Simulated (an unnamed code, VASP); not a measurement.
**CdF2 in VASP and in the unnamed code**

The input INCAR:

```
  ALGO = Normal
  EDIFF = 1E-6
  ENCUT = 700
  GGA = PE
  GGA_COMPAT = F
  ISIF = 2
  ISMEAR = 0
  LASPH = T
  LCHARG = T
  LELF = T
  LREAL = F
  LVHAR = T
  LWAVE = F
  NBANDS = 24
  NELM = 120
  PREC = Accurate
  SIGMA = 0.05
```

The input KPOINTS:

```
k-points
0
Gamma
  8 8 8
```

POSCAR

```
CdF2
1.0
    0.0000000000      2.6940000000      2.6940000000
    2.6940000000      0.0000000000      2.6940000000
    2.6940000000      2.6940000000      0.0000000000
Cd F
1 2
Direct
   -0.2227171492      0.0000000000      0.0000000000
    0.2500000000      0.2500000000      0.2500000000
    0.7500000000      0.7500000000      0.7500000000
```

Input for the unnamed code:

```yaml
crystal:
  lattice:
    - [0.0, 2.694, 2.694]
    - [2.694, 0.0, 2.694]
    - [2.694, 2.694, 0.0]
  atoms:
    - { symbol: Cd, position: [-0.2227171492, 0.0, 0.0] }
    - { symbol: F, position: [0.25, 0.25, 0.25] }
    - { symbol: F, position: [0.75, 0.75, 0.75] }
basis:
  ecutwfc: 420
kpoints:
  mp_grid: { grid: [8, 8, 8] }
hamiltonian:
  xc: pbe
scf:
  occupations: { method: gaussian, width: 0.05 }
output:
  forces: true
  stress: true
  eigenvalues: true
```

Alike in both runs: task single point; functional PBE; k mesh 8 × 8 × 8; occupations gaussian, width 0.05 eV; no spin polarisation.

|  | VASP | unnamed code |
| --- | --- | --- |
| version | VASP 6.6.1 | unnamed code |
| potentials or method | VASP PAW PBE potentials, release 64 (Cd_sv_GW, F) | scalar-relativistic, plane waves, PAW |
| plane-wave cutoff (eV) | 700 | 420 |
| valence electrons in the cell | 34 | 34 |

```tsv
	VASP	unnamed code	unnamed code less VASP
gap on the k mesh at the Fermi level (eV)	1.94	1.94	-0.004
least direct gap on the mesh (eV)	3.01	3.00	-0.005
rms of the force components (eV/Å)	7.769	7.699	-0.0701
```

Atom by atom the forces differ by 0.070 eV/Å (rms over components).

Time and hardware:

- unnamed code: 6.1 s of wall time on 1 thread of an Arm Neoverse V1, started by `dft run input.yaml --threads 1 --pin off --max-ram 2560MiB --backend cpu --events-out ev --progress --plain --runs-dir out`.

Each time is that of a single run on a host shared with other jobs, which can slow it. A run may also have computed things that aren't shown. The unnamed code was a development build.
